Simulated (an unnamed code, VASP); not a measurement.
Te in VASP and in the unnamed code

File INCAR:

```
  ALGO = Normal
  EDIFF = 1E-7
  ENCUT = 520
  GGA = CA
  ISIF = 2
  ISMEAR = -1
  LASPH = True
  LCHARG = False
  LREAL = False
  LWAVE = False
  NBANDS = 16
  NELM = 100
  PREC = Accurate
  SIGMA = 0.05
```

Contents of KPOINTS:

```
k-points
0
Gamma
  7 7 5
```

POSCAR

```
Te
1.0
    3.7423024554     -2.1043494257      0.0000000000
    3.7423024554      2.1043494257      0.0000000000
   -0.0923660238      0.0000000000      5.8540953882
Te
3
Direct
    0.0000000000      0.0000000000      0.0000000000
    0.3094466100      0.3094466100      0.3388094900
    0.6905533900      0.6905533900      0.6611905100
```

File input.yaml:

```yaml
crystal:
  lattice:
    - [3.7423024554, -2.1043494257, 0.0]
    - [3.7423024554, 2.1043494257, 0.0]
    - [-0.0923660238, 0.0, 5.8540953882]
  atoms:
    - { symbol: Te, position: [0.0, 0.0, 0.0] }
    - { symbol: Te, position: [0.30944661, 0.30944661, 0.33880949] }
    - { symbol: Te, position: [0.69055339, 0.69055339, 0.66119051] }
kpoints:
  mp_grid: { grid: [7, 7, 5] }
scf:
  occupations: { method: fermi_dirac, width: 0.05 }
hamiltonian:
  xc: lda
  pseudopotentials: { kind: all_electron, lapw: { basis_error: 0.002 } }
output:
  forces: true
  stress: true
  eigenvalues: true
```

Change from the starting cell: volume scaled by 0.94.

Alike in both runs: task single point; functional LDA; k mesh 7 × 7 × 5; occupations fermi-dirac, width 0.05 eV; no spin polarisation.

```csv
,VASP,unnamed code
version,VASP 6.6.1,unnamed code
potentials or method,"VASP PAW LDA potentials, release 64 (Te), cutoff 520 eV","all-electron LAPW, scalar-relativistic"
```

```csv
,VASP,unnamed code,unnamed code less VASP
gap on the k mesh at the Fermi level (eV),none,none,-
pressure (GPa),0.6,0.5,-0.09
"traceless stress, the component that is largest in VASP (GPa)",-0.39,-0.35,+0.036
rms of the force components (eV/Å),0.125,0.114,-0.0107
```

LDA's correlation is that of Perdew and Zunger in VASP and of Perdew and Wang (1992) in the unnamed code. Atom by atom the forces differ by 0.011 eV/Å (rms over components). A gap of «none» marks a metal or a gap that the smearing closes. The unnamed code ran all-electron here, and VASP with PAW potentials.

Spin-orbit coupling is off throughout.

Run times:

- unnamed code: 15 s of wall time on 2 threads of an Arm Neoverse V2, started by `dft run input.yaml --threads 2 --pin off --max-ram 8192MiB --backend cpu --events-out ev --progress --plain --runs-dir out`.

Each time is that of a single run on a host shared with other jobs, which can slow it. A run may also have computed things that aren't shown. The unnamed code was a development build. These times show the scale of the cost.
